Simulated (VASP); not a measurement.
Set up this calculation in VASP 6.6.1, as the native input.

```
Task                   : single point
Functional             : PBE
Potentials or basis    : VASP PAW PBE potentials, release 64 (Be, Te)
Cutoff                 : 520 eV
k mesh                 : 6 × 6 × 6
Occupations            : gaussian, width 0.1 eV
Spin                   : no spin polarisation
Dipole correction      : no
Further INCAR settings : ALGO = Normal; EDIFF = 1e-07; NBANDS = 25
```

The structure of BeTe5 lies in POSCAR:

```
BeTe5
1.0
    6.3642051350      0.0000000000      0.0000000000
   -3.1821025675      5.5115633218      0.0000000000
    0.0000000000      0.0000000000      6.8273670999
Be Te
1 5
Direct
    0.0000000000      0.0000000000      0.5000000000
    0.5000000000      0.0000000000      0.5000000000
    0.0000000000      0.5000000000      0.5000000000
    0.5000000000      0.5000000000      0.5000000000
    0.3333333333      0.6666666667      0.1494441178
    0.6666666667      0.3333333333      0.8505558822
```

The cell was generated, and may not be a known phase.

One way to write it, as run:

INCAR

```
SYSTEM = BeTe5
  PREC = Accurate
  ENCUT = 520
  EDIFF = 1E-7
  ISMEAR = 0
  SIGMA = 0.1
  LREAL = .FALSE.
  LASPH = .TRUE.
  NELM = 80
  ALGO = Normal
  ISIF = 2
  LWAVE = .FALSE.
  LCHARG = .FALSE.
  GGA = PE
  NBANDS = 25
```

KPOINTS

```
Automatic mesh
0
G
  6 6 6
  0 0 0
```

Potentials or basis: VASP PAW PBE potentials, release 64 (Be, Te).

Launch:

```bash
$ cat potpaw_PBE.64/Be/POTCAR potpaw_PBE.64/Te/POTCAR > POTCAR
$ mpirun -np 1 vasp_std > vasp.out
```

It gave:

```
Pressure               : 0.0 GPa
Band gap on the k mesh : zero (bands 16 and 17 overlap by 1.22 eV)
```

Caveat: spin-orbit coupling is left out, which moves the levels of the heavy elements.

Run time: 2.2 min on 1 thread of AMD EPYC 9R45 96-Core Processor (Zen 5), on a shared host, peak memory 0.4 GiB.
